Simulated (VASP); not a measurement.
# As (Cmce) in VASP: a series of runs

Runs on As. Level: PBE+D3(BJ). Tasks: single point.

Program: VASP 6.6.1. These are calculated values, not measurements. Logs are shortened: lines on timing, memory, paths and dates and some standing lists are left out, and cuts for length are marked.

## 1. The cell of the first run

Symmetry: Cmce, No. 64, orthorhombic system. Conventional cell: a = 3.742 Å, b = 10.823 Å, c = 4.285 Å, α = 90.00°, β = 90.00°, γ = 90.00°. Within 3.3 Å of As (site symmetry m) lie 5 As at 2.49 to 3.22 Å.

## 2. Single point, PBE+D3(BJ)

The input, INCAR:

```
SYSTEM = As
PREC     = Accurate       ! precision mode
ENCUT    = 510            ! plane-wave cutoff, eV
EDIFF    = 1E-6           ! SCF threshold, eV
ISMEAR   = 0              ! smearing method
SIGMA    = 0.01           ! smearing width, eV
LREAL    = .False.        ! projectors in reciprocal space
LASPH    = .True.         ! aspherical terms in the spheres
NELM     = 120            ! most SCF steps
ALGO     = Normal         ! electronic algorithm
ISIF     = 2              ! what is computed and relaxed
LWAVE    = .False.        ! write WAVECAR
LCHARG   = .False.        ! write CHGCAR
GGA      = PE             ! functional
IVDW     = 12             ! dispersion correction
NBANDS   = 38             ! bands
GGA_COMPAT= .False.
```

The input, KPOINTS:

```
Automatic mesh
0
Gamma
  10 10 8
  0 0 0
```

The input, POSCAR:

```
As
1.0
    1.8709701826     -5.4115389085      0.0000000000
    1.8709701826      5.4115389085      0.0000000000
    0.0000000000      0.0000000000      4.2851748451
As
4
Direct
    0.1127112876      0.8872887124      0.0552772092
    0.6127112876      0.3872887124      0.4447227908
    0.8872887124      0.1127112876      0.9447227908
    0.3872887124      0.6127112876      0.5552772092
```

Potentials or basis: VASP PAW PBE potentials, release 64 (As_d).

Run with:

```bash
> cat potpaw_PBE.64/As_d/POTCAR > POTCAR
> mpirun -np 1 vasp_std > vasp.out
```

OUTCAR:

```text
SYSTEM = As
   PREC = Accurate
   ENCUT = 510
   EDIFF = 1E-6
   ISMEAR = 0
   LREAL = .False.
   LASPH = .True.
   NELM = 120
   ISIF = 2
   GGA = PE
   IVDW = 12
 IVDW          = 12

 ion  position               nearest neighbor table
   1  0.113  0.887  0.055-   3 2.49   2 2.51   2 2.51
   2  0.613  0.387  0.445-   4 2.49   1 2.51   1 2.51
   3  0.887  0.113  0.945-   1 2.49   4 2.51   4 2.51
   4  0.387  0.613  0.555-   2 2.49   3 2.51   3 2.51

  LATTYP: Found a base centered orthorhombic cell.
 ALAT       =     3.7419403652
 B/A-ratio  =     2.8923704711
 C/A-ratio  =     1.1451745423

  Lattice vectors:

 A1 = (   1.8709701826,  -5.4115389085,   0.0000000000)
 A2 = (   1.8709701826,   5.4115389085,   0.0000000000)
 A3 = (   0.0000000000,   0.0000000000,   4.2851748451)

Analysis of symmetry for initial positions (statically):
=====================================================================
 Subroutine PRICEL returns:
 Original cell was already a primitive cell.

 Routine SETGRP: Setting up the symmetry group for a
 base centered orthorhombic supercell.

 Subroutine GETGRP returns: Found  8 space group operations
 (whereof  4 operations were pure point group operations)
 out of a pool of  8 trial point group operations.

The static configuration has the point symmetry C_2h.
 The point group associated with its full space group is D_2h.

Analysis of symmetry for dynamics (positions and initial velocities):
=====================================================================
 Subroutine PRICEL returns:
 Original cell was already a primitive cell.

 Routine SETGRP: Setting up the symmetry group for a
 base centered orthorhombic supercell.

 Subroutine GETGRP returns: Found  8 space group operations
 (whereof  4 operations were pure point group operations)
 out of a pool of  8 trial point group operations.

The dynamic configuration has the point symmetry C_2h.
 The point group associated with its full space group is D_2h.

 Subroutine INISYM returns: Found  8 space group operations
 (whereof  4 operations are pure point group operations),
 and found     1 'primitive' translations

----------------------------------------------------------------------------------------

                                     Primitive cell

  volume of cell :      86.7733

  direct lattice vectors                    reciprocal lattice vectors
     1.870970183 -5.411538908  0.000000000     0.267241031 -0.092395159  0.000000000
     1.870970183  5.411538908  0.000000000     0.267241031  0.092395159  0.000000000
     0.000000000  0.000000000  4.285174845     0.000000000  0.000000000  0.233362707

  length of vectors
     5.725843412  5.725843412  4.285174845     0.282762505  0.282762505  0.233362707

  position of ions in fractional coordinates (direct lattice)
     0.112711288  0.887288712  0.055277209
     0.612711288  0.387288712  0.444722791
     0.887288712  0.112711288  0.944722791
     0.387288712  0.612711288  0.555277209

  ion indices of the primitive-cell ions
   primitive index   ion index
                 1           1
                 2           2
                 3           3
                 4           4

----------------------------------------------------------------------------------------

 KPOINTS: Automatic mesh

Automatic generation of k-mesh.
 Grid dimensions read from file:
 generate k-points for:   10   10    8

 Generating k-lattice:

  Cartesian coordinates                     Fractional coordinates (reciprocal lattice)
     0.026724103 -0.009239516  0.000000000     0.100000000  0.000000000  0.000000000
     0.026724103  0.009239516  0.000000000     0.000000000  0.100000000  0.000000000
     0.000000000  0.000000000  0.029170338     0.000000000  0.000000000  0.125000000

  Length of vectors
     0.028276250  0.028276250  0.029170338

  Shift w.r.t. Gamma in fractional coordinates (k-lattice)
     0.000000000  0.000000000  0.000000000

 Subroutine IBZKPT returns following result:
 ===========================================

 Found    155 irreducible k-points:

 Following reciprocal coordinates:
            Coordinates               Weight
  0.000000  0.000000  0.000000      1.000000
  0.100000 -0.000000  0.000000      4.000000
  0.200000 -0.000000  0.000000      4.000000
  0.300000  0.000000  0.000000      4.000000
  0.400000  0.000000  0.000000      4.000000
  0.500000  0.000000  0.000000      2.000000
[... 16 lines left out ...]
  0.300000  0.300000  0.000000      2.000000
  0.400000  0.300000  0.000000      4.000000
 [... further k-points ...]
   k-points           NKPTS =    155   k-points in BZ     NKDIM =    155   number of bands    NBANDS=     38
   number of dos      NEDOS =    301   number of ions     NIONS =      4
   total plane-waves  NPLWV =  56448
   dimension x,y,z NGX =    42 NGY =   42 NGZ =   32
   dimension x,y,z NGXF=    84 NGYF=   84 NGZF=   64
   ions per type =               4
   NGX,Y,Z   is equivalent  to a cutoff of  12.19, 12.19, 12.41 a.u.
   NGXF,Y,Z  is equivalent  to a cutoff of  24.39, 24.39, 24.83 a.u.
 SYSTEM =  As
   PREC   = accura    normal or accurate (medium, high low for compatibility)
   ISTART =      0    job   : 0-new  1-cont  2-samecut
   ICHARG =      2    charge: 1-file 2-atom 10-const
   ISPIN  =      1    spin polarized calculation?
   LNONCOLLINEAR =      F non collinear calculations
   LSORBIT =      F    spin-orbit coupling
   LASPH  =      T    aspherical Exc in radial PAW
   ENCUT  =  510.0 eV  37.48 Ry    6.12 a.u.  10.54 10.54  7.89*2*pi/ulx,y,z
   NELM   =    120;   NELMIN=  2; NELMDL= -5     # of ELM steps
   EDIFF  = 0.1E-05   stopping-criterion for ELM
   LREAL  =      F    real-space projection
[... 7 lines left out ...]
   TEBEG  =    0.0;   TEEND  =   0.0 temperature during run
   PSTRESS=    0.0 pullay stress
   NELECT =      60.0000    total number of electrons
   NUPDOWN=      -1.0000    fix difference up-down
   EMIN   =  10.00;   EMAX   =-10.00  energy-range for DOS
   EFERMI =   0.00;   METHOD = LEGACY
   ISMEAR =     0;   SIGMA  =   0.01  broadening in eV -4-tet -1-fermi 0-gaus
   EFERMI_NEDOS =   21; number of points for ismear=-14 and -15
   IALGO  =     38    algorithm
   IMIX   =      4    mixing-type and parameters
     AMIX     =   0.40;   BMIX     =  1.00
     AMIX_MAG =   1.60;   BMIX_MAG =  1.00
  volume/ion in A,a.u.               =      21.69       146.39
  Fermi-wavevector in a.u.,A,eV,Ry     =   1.447649  2.735659 28.513549  2.095687
  Thomas-Fermi vector in A             =   2.565580
   LORBIT       =      0    0 simple, 1 ext, 2 COOP (PROOUT), +10 PAW based schemes
   GGA     = PE    functional components
   LHFCALC =     F    Hartree Fock is set to
   AEXX    =    0.0000 exact exchange contribution
   IVDW    =    12    specifies the selected vdW correction
   LEPSILON=     F    determine dielectric tensor
   LRPA    =     F    only Hartree local field effects (RPA)
 non-spin polarized calculation
 Gauss-broadening in eV      SIGMA  =   0.01
  energy-cutoff  :      510.00
  volume of cell :       86.77
 maximum number of plane-waves:      2292
   NGX = 21   NGY = 21   NGZ = 15

 number of electron      60.0000032 magnetization

 Free energy of the ion-electron system (eV)
  ---------------------------------------------------
  ext. energy  EPLUGINS =         0.00000000
  ---------------------------------------------------
  free energy    TOTEN  =       -18.55006701 eV

  energy without entropy =      -18.55004444  energy(sigma->0) =      -18.55005572

 E-fermi :   3.4826     XC(G=0): -10.6262

 val. band max:        3.4778317810   @ k =  -0.4000   0.4000   0.3750
 cond. band min:       3.5068611724   @ k =   0.4000   0.4000   0.1250
 fundamental gap:      0.0290293914
 Fermi energy:         3.4825943987

 k-point     1 :       0.0000    0.0000    0.0000
  band No.  band energies     occupation
      1     -32.5842      2.00000
      2     -32.5823      2.00000
      3     -32.5626      2.00000
      4     -32.5379      2.00000
      5     -32.5331      2.00000
      6     -32.5037      2.00000
[... 30 lines left out ...]
     37      10.3039      0.00000
     38      10.5048      0.00000

 k-point     2 :       0.1000   -0.0000    0.0000
  band No.  band energies     occupation
      1     -32.5827      2.00000
      2     -32.5799      2.00000
      3     -32.5622      2.00000
      4     -32.5361      2.00000
      5     -32.5313      2.00000
      6     -32.5057      2.00000
[... 30 lines left out ...]
     37       9.4874      0.00000
     38      10.5181      0.00000

 k-point     3 :       0.2000   -0.0000    0.0000
  band No.  band energies     occupation
      1     -32.5784      2.00000
      2     -32.5726      2.00000
      3     -32.5613      2.00000
      4     -32.5316      2.00000
      5     -32.5264      2.00000
      6     -32.5067      2.00000
[... 30 lines left out ...]
     37       8.8845      0.00000
     38      10.4912      0.00000

 k-point     4 :       0.3000    0.0000    0.0000
  band No.  band energies     occupation
      1     -32.5724      2.00000
      2     -32.5610      2.00000
      3     -32.5602      2.00000
      4     -32.5266      2.00000
      5     -32.5197      2.00000
      6     -32.5056      2.00000
[... 30 lines left out ...]
     37      10.0663      0.00000
     38      10.6329      0.00000
[... 703 lines left out ...]
      4     -32.5382      2.00000
      5     -32.5332      2.00000
      6     -32.5048      2.00000
[... 30 lines left out ...]
     37       9.7195      0.00000
     38      10.4769      0.00000

 k-point    23 :       0.3000    0.3000    0.0000
  band No.  band energies     occupation
      1     -32.5662      2.00000
      2     -32.5597      2.00000
      3     -32.5462      2.00000
      4     -32.5228      2.00000
      5     -32.5137      2.00000
      6     -32.5134      2.00000
[... 30 lines left out ...]
     37      11.4114      0.00000
     38      11.4790      0.00000

 k-point    24 :       0.4000    0.3000    0.0000
  band No.  band energies     occupation
      1     -32.5724      2.00000
      2     -32.5612      2.00000
      3     -32.5600      2.00000
      4     -32.5274      2.00000
      5     -32.5203      2.00000
      6     -32.5050      2.00000
[... 30 lines left out ...]
     37       9.7422      0.00000
     38      11.1618      0.00000

 [... further k-points ...]

------------------------ aborting loop because EDIFF is reached ----------------------------------------

 Edisp (eV)   -1.66308

 E8    (eV) :    -0.7037

  FORCE on cell =-STRESS in cart. coord.  units (eV):
  Direction    XX          YY          ZZ          XY          YZ          ZX
  --------------------------------------------------------------------------------------
  -------------------------------------------------------------------------------------
  Total       0.10248     0.11357     0.09643     0.00000    -0.00000     0.00000
  in kB       1.89222     2.09703     1.78043     0.00000    -0.00000     0.00000
  external pressure =        1.92 kB  Pullay stress =        0.00 kB

 VOLUME and BASIS-vectors are now :
 -----------------------------------------------------------------------------
  energy-cutoff  :      510.00
  volume of cell :       86.77
      direct lattice vectors                 reciprocal lattice vectors
     1.870970183 -5.411538908  0.000000000     0.267241031 -0.092395159  0.000000000
     1.870970183  5.411538908  0.000000000     0.267241031  0.092395159  0.000000000
     0.000000000  0.000000000  4.285174845     0.000000000  0.000000000  0.233362707

 POSITION                                       TOTAL-FORCE (eV/Angst)
 -----------------------------------------------------------------------------------
      1.87097      4.19166      0.23687         0.000000     -0.013843     -0.007688
      1.87097     -1.21988      1.90571         0.000000     -0.013843      0.007688
      1.87097     -4.19166      4.04830         0.000000      0.013843      0.007688
      1.87097      1.21988      2.37946         0.000000      0.013843     -0.007688
 -----------------------------------------------------------------------------------
    total drift:                                0.000000     -0.000000      0.000000

  FREE ENERGIE OF THE ION-ELECTRON SYSTEM (eV)
  ---------------------------------------------------
  free  energy   TOTEN  =       -20.2131455529 eV

  energy  without entropy=      -20.2131229889  energy(sigma->0) =      -20.21313427
```

Wall time 8.3 min (1 thread of AMD EPYC 7R43 (Zen 3), shared host); peak memory 0.43 GiB.

Results:

```
Free energy                : -20.2131 eV
Pressure                   : 0.2 GPa
Largest force              : 0.016 eV/Å
Band gap on the k mesh     : zero (bands 30 and 31 overlap by 0.28 eV)
Dispersion energy per atom : -0.416 eV
```

Forces in eV/Å, atoms in the order of the input:
```
As   0.000 -0.014 -0.008
As   0.000 -0.014  0.008
As   0.000  0.014  0.008
As   0.000  0.014 -0.008
```

Levels at points of the mesh, in eV from the Fermi level:
| k point | band 28 | band 29 | band 30 | band 31 | band 32 | band 33 |
| --- | --- | --- | --- | --- | --- | --- |
| (0.00, 0.00, 0.00) | -2.33 | -2.05 | -0.92 | 1.93 | 2.38 | 2.43 |
| (0.50, 0.00, 0.00) | -2.41 | -2.17 | -2.17 | 0.79 | 0.79 | 1.22 |
| (0.50, 0.50, 0.00) | -1.72 | -1.55 | -0.49 | -0.06 | 1.95 | 2.25 |
| (0.00, 0.00, 0.50) | -2.18 | -0.61 | -0.61 | 0.75 | 0.75 | 1.58 |
| (0.50, 0.00, 0.50) | -4.77 | -1.89 | -1.89 | 1.93 | 1.93 | 5.17 |
| (0.50, 0.50, 0.50) | -1.75 | -1.17 | -1.17 | 1.40 | 1.40 | 1.72 |

## 3. Single point, PBE+D3(BJ)

This run uses another cell than the first one, of 22.43 Å³/atom.

The input, INCAR:

```
SYSTEM = As
  PREC = Accurate
  ENCUT = 510
  EDIFF = 1E-6
  ISMEAR = 0
  SIGMA = 0.1
  LREAL = .False.
  LASPH = .True.
  NELM = 120
  ALGO = Normal
  ISIF = 2
  LWAVE = .False.
  LCHARG = .True.
  GGA = PE
  IVDW = 12
  LELF = .True.
  LVHAR = .True.
  NBANDS = 38
  GGA_COMPAT = .False.
```

The input, KPOINTS:

```
regular mesh
0
Gamma
  6 6 4
  0 0 0
```

The input, POSCAR:

```
As
1.0
    1.8250000000     -5.5000000000      0.0000000000
    1.8250000000      5.5000000000      0.0000000000
    0.0000000000      0.0000000000      4.4700000000
As
4
Direct
    0.1100000000      0.8900000000      0.0600000000
    0.6100000000      0.3900000000      0.4400000000
    0.8900000000      0.1100000000      0.9400000000
    0.3900000000      0.6100000000      0.5600000000
```

Potentials or basis: VASP PAW PBE potentials, release 64 (As_d).

Run with:

```bash
> cat potpaw_PBE.64/As_d/POTCAR > POTCAR
> mpirun -np 1 vasp_std > vasp.out
```

Run time: 2.2 min. Hardware: 1 thread of Intel Xeon Platinum 8259CL at 2.50GHz (Skylake/Cascade Lake), shared host; peak memory 0.32 GiB.

It converged, with:

```
Free energy                : -20.2119 eV
Pressure                   : 0.2 GPa
Largest force              : 0.109 eV/Å
Dispersion energy per atom : -0.401 eV
```

Forces on the atoms (eV/Å):
```
As   0.000 -0.106  0.025
As   0.000 -0.106 -0.025
As   0.000  0.106 -0.025
As   0.000  0.106  0.025
```

Stress tensor (GPa, compression positive):
```
 1.80  0.00  0.00
 0.00 -0.10  0.00
 0.00  0.00 -1.02
```

Levels at points of the mesh, in eV from the Fermi level:
| k point | band 28 | band 29 | band 30 | band 31 | band 32 | band 33 |
| --- | --- | --- | --- | --- | --- | --- |
| (0.00, 0.00, 0.00) | -2.18 | -1.81 | -1.01 | 2.03 | 2.12 | 2.58 |
| (0.50, 0.00, 0.00) | -2.46 | -2.30 | -2.30 | 0.92 | 0.92 | 1.11 |
| (0.50, 0.50, 0.00) | -1.62 | -1.21 | -0.28 | 0.17 | 2.04 | 2.47 |
| (0.00, 0.00, 0.50) | -1.92 | -0.54 | -0.54 | 1.10 | 1.10 | 2.14 |
| (0.50, 0.00, 0.50) | -4.58 | -1.77 | -1.77 | 2.06 | 2.06 | 4.68 |
| (0.50, 0.50, 0.50) | -1.84 | -1.03 | -1.03 | 1.54 | 1.54 | 1.83 |

The gap in the log of VASP goes by the Fermi energy; the results here count the filled bands.